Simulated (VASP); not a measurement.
A run of VASP 6.6.1 is set up as follows.

INCAR

```
SYSTEM = GaCo
PREC = Accurate
ENCUT = 520
EDIFF = 1E-7
ISMEAR = 0
SIGMA = 0.15
LREAL = .FALSE.
LASPH = .TRUE.
NELM = 60
ALGO = Fast
ISIF = 2
LWAVE = .FALSE.
LCHARG = .FALSE.
GGA = PS
NBANDS = 18
```

KPOINTS

```
regular mesh
0
G
  16 16 16
  0 0 0
```

The input POSCAR:

```
GaCo
1.0
    2.8831000000      0.0000000000      0.0000000000
    0.0000000000      2.8831000000      0.0000000000
    0.0000000000      0.0000000000      2.9984240000
Ga Co
1 1
Direct
    0.5000000000      0.5000000000      0.5000000000
    0.0000000000      0.0000000000      0.0000000000
```

Potentials or basis: VASP PAW PBE potentials, release 64 (Ga_d, Co).

The run is started by

```console
$ cat potpaw_PBE.64/Ga_d/POTCAR potpaw_PBE.64/Co/POTCAR > POTCAR
$ mpirun -np 1 vasp_std > vasp.out
```

What does it give for the band gap on the k mesh?

Zero (bands 11 and 12 overlap by 1.54 eV).

Estimate the pressure.

-13.7 GPa.

Stress tensor (GPa, compression positive):
```
-13.30   0.00   0.00
  0.00 -13.30   0.00
  0.00   0.00 -14.36
```

Caveat: the cell differs from its parent crystal (strain +0.000 along x and y, +0.040 along z); the cell stands under tension; the PAW data sets were made with another functional, which shifts forces and pressure a little; the run has no spin polarisation. Spin polarisation is off, so any magnetic state and its effect on volume and gap are missing.

Timing: the PBEsol single point behind this (2 atoms in its input) took 3.1 min on one MPI rank of AMD EPYC 7R13 (Zen 3). The host was shared with other jobs.
